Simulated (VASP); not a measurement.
Set up this calculation in VASP 6.6.1, as the native input.

```yaml
Task: single point
Functional: PBEsol
Potentials_or_basis: VASP PAW PBE potentials, release 64 (Bi_d, P)
Cutoff: 520 eV
k_mesh: 10 × 10 × 8
Occupations: gaussian, width 0.05 eV
Spin: no spin polarisation
Dipole_correction: no
Further_INCAR_settings: ALGO = Normal; EDIFF = 1e-06; NBANDS = 17
```

The structure of BiP lies in POSCAR:

```
BiP
1.0
    3.8503612769      0.0000000000      0.0000000000
   -1.9251806384      3.3345106795      0.0000000000
    0.0000000000      0.0000000000      3.7439277789
Bi P
1 1
Direct
    0.0000000000      0.0000000000      0.0320519003
    0.6666666667      0.3333333333      0.5000000000
```

This cell differs from its parent crystal: atom 1 (Bi) moved 0.12 Å along z.

One way to write it, as run:

INCAR

```
SYSTEM = BiP
  PREC = Accurate
  ENCUT = 520
  EDIFF = 1E-6
  ISMEAR = 0
  SIGMA = 0.05
  LREAL = .False.
  LASPH = .True.
  NELM = 60
  ALGO = Normal
  ISIF = 2
  LWAVE = .False.
  LCHARG = .False.
  GGA = PS
  NBANDS = 17
```

KPOINTS

```
Automatic mesh
0
Gamma
  10 10 8
  0 0 0
```

Potentials or basis: VASP PAW PBE potentials, release 64 (Bi_d, P).

Command:

```sh
$ cat potpaw_PBE.64/Bi_d/POTCAR potpaw_PBE.64/P/POTCAR > POTCAR
$ mpirun -np 1 vasp_std > vasp.out
```

Results of the run:

```yaml
Pressure: 0.8 GPa
Largest_force: 0.157 eV/Å
Band_gap_on_the_k_mesh: zero (bands 10 and 11 overlap by 2.65 eV)
```

Caveat: the cell differs from its parent crystal (atom 1 (Bi) moved 0.12 Å along z); the PAW data sets were made with another functional, which shifts forces and pressure a little; spin-orbit coupling is left out, which moves the levels of the heavy elements.

It took 24 s on 1 thread of Intel Xeon 8481C, on a shared host, peak memory 0.22 GiB.
